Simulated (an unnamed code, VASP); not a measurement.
**BeTeS4: VASP beside the unnamed code**

```
CELL_PARAMETERS angstrom
4.20062 -3.81890 0.00000
4.20062 3.81890 0.00000
0.00000 0.00000 3.76824
ATOMIC_POSITIONS crystal
Be 0.50000 0.50000 0.50000
Te 0.00000 0.00000 0.00000
S 0.21630 0.21630 0.50000
S 0.78370 0.78370 0.50000
S 0.66045 0.33955 0.00000
S 0.33955 0.66045 0.00000
```

Change from the starting cell: species swapped into the TiSnO4 type (Cmmm, No. 65).

Alike in both runs: functional PBE; k mesh 2 × 2 × 3; occupations gaussian, width 0.15 eV; no spin polarisation.

The unnamed code relaxed the structure, and its values are those at the end. VASP's run is a single point on that final structure, the one shown.

|  | VASP | unnamed code |
| --- | --- | --- |
| version | VASP 6.6.1 | unnamed code |
| potentials or method | VASP PAW PBE potentials, release 64 (Be, Te, S) | scalar-relativistic, plane waves, PAW |
| plane-wave cutoff (eV) | 600 | 420 |
| valence electrons in the cell | 32 | 42 |

|  | VASP | unnamed code | unnamed code less VASP |
| --- | --- | --- | --- |
| gap on the k mesh at the Fermi level (eV) | none | none | - |
| pressure (GPa) | -0.4 | -0.3 | +0.13 |
| rms of the force components (eV/Å) | 0.036 | 0.029 | -0.0078 |

A gap of «none» marks a metal or a gap that the smearing closes. VASP's potentials hold 32 valence electrons a cell and the unnamed code's 42, so a difference there can come from the potentials and not from the codes.

The k mesh is coarse, so the values compare programs but aren't converged. Spin-orbit coupling is off throughout.

Time and hardware:

- unnamed code: 11 s of wall time on 1 thread of an AMD EPYC 7R43 (Zen 3), started by `dft run input.yaml --threads 1 --pin off --max-ram 2560MiB --backend cpu --events-out ev --progress --plain --runs-dir out`.

Each run was timed once on a host shared with other jobs, which can slow it. The unnamed code's time covers its whole relaxation, of 5 steps. The unnamed code was a development build. These times show the scale of the cost.
